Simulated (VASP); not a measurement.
Wanted: the native input for a VASP 6.6.1 run.

```
Task                   : single point
Functional             : PBE
Potentials or basis    : VASP PAW PBE potentials, release 64 (Bi_d, Te, O)
Cutoff                 : 520 eV
k mesh                 : 4 × 4 × 2
Occupations            : gaussian, width 0.1 eV
Spin                   : no spin polarisation
Dipole correction      : no
Further INCAR settings : ALGO = Normal; EDIFF = 1e-06; NBANDS = 32
```

The structure of BiTe3O2 lies in POSCAR:

```
BiTe3O2
1.0
    4.2912521400      0.0000000000      0.0000000000
    0.0000000000      4.2912521400      0.0000000000
    0.0000000000      0.0000000000      9.2408372000
Bi Te O
1 3 2
Direct
    0.5000000000      0.5000000000      0.5000000000
    0.5000000000      0.5000000000      0.7713894800
    0.5000000000      0.5000000000      0.2286105200
    0.0000000000      0.0000000000      0.0000000000
    0.0000000000      0.5000000000      0.0000000000
    0.5000000000      0.0000000000      0.0000000000
```

The cell was generated, and may not be a known phase.

The input as run:

INCAR

```
ALGO = Normal
EDIFF = 1E-6
ENCUT = 520
GGA = PE
ISIF = 2
ISMEAR = 0
LASPH = True
LCHARG = False
LREAL = False
LWAVE = False
NBANDS = 32
NELM = 60
PREC = Accurate
SIGMA = 0.1
```

KPOINTS

```
k-points
0
Gamma
  4 4 2
```

Potentials or basis: VASP PAW PBE potentials, release 64 (Bi_d, Te, O).

Run with:

```sh
$ cat potpaw_PBE.64/Bi_d/POTCAR potpaw_PBE.64/Te/POTCAR potpaw_PBE.64/O/POTCAR > POTCAR
$ mpirun -np 1 vasp_std > vasp.out
```

Results of the run:

```json
{
  "Pressure": "4.2 GPa",
  "Largest force": "1.906 eV/Å",
  "Band gap on the k mesh": "zero (an odd number of electrons rules out a gap without spin polarisation)"
}
```

Caveat: the k points lie up to 0.37 Å⁻¹ apart, too coarse for converged energies and pressures of a metal; spin-orbit coupling is left out, which moves the levels of the heavy elements; an odd number of electrons without spin polarisation forces a metal; a magnetic or distorted state may lie lower.

Wall time 47 s on 1 thread of Intel Xeon 8481C, on a shared host, peak memory 0.28 GiB.
